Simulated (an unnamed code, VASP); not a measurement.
## One calculation of ZrSe2, two programs

```
CELL_PARAMETERS angstrom
3.73614 0.00000 0.00000
-1.86807 3.23559 0.00000
0.00000 0.00000 6.03641
ATOMIC_POSITIONS crystal
Zr 0.00000 0.00000 0.00000
Se 0.33333 0.66667 0.26475
Se 0.66667 0.33333 0.73525
```

Alike in both runs: task relaxation of cell and atoms; functional PBEsol; k mesh 15 × 15 × 8; occupations gaussian, width 0.1 eV; no spin polarisation.

```csv
,VASP,unnamed code
version,VASP 6.6.1,unnamed code
potentials or method,"VASP PAW PBE potentials, release 64 (Zr_sv, Se)","scalar-relativistic, plane waves, PAW"
plane-wave cutoff (eV),500,420
valence electrons in the cell,24,44
```

|  | VASP | unnamed code | unnamed code less VASP |
| --- | --- | --- | --- |
| gap on the k mesh at the Fermi level, each at its own relaxed structure (eV) | 0.10 | 0.11 | +0.003 |
| relaxed volume (Å³/atom) | 24.64 | 24.62 | -0.025 |
| relaxed length of the cell vector where the two differ most in proportion (Å) | 3.730 | 3.728 | -0.0019 |

VASP's potentials were made for PBE, not for PBEsol. VASP's potentials hold 24 valence electrons a cell and the unnamed code's 44, so a difference there can come from the potentials and not from the codes.

Run times:

|  | VASP | unnamed code |
| --- | --- | --- |
| wall time | not given | 105 s |
| run on | 1 core | 1 thread |
| processor | Intel Xeon 8259CL | Intel Xeon Platinum 8375C (Ice Lake) |
| launch command | `mpirun -np 1 vasp_std > vasp.out` | `dft run input.yaml --threads 1 --pin off --max-ram 2560MiB --backend cpu --events-out ev --progress --plain --runs-dir out` |

Each run was timed once on a host shared with other jobs, which can slow it. The unnamed code's time covers its whole relaxation, of 6 steps. The unnamed code was a development build.
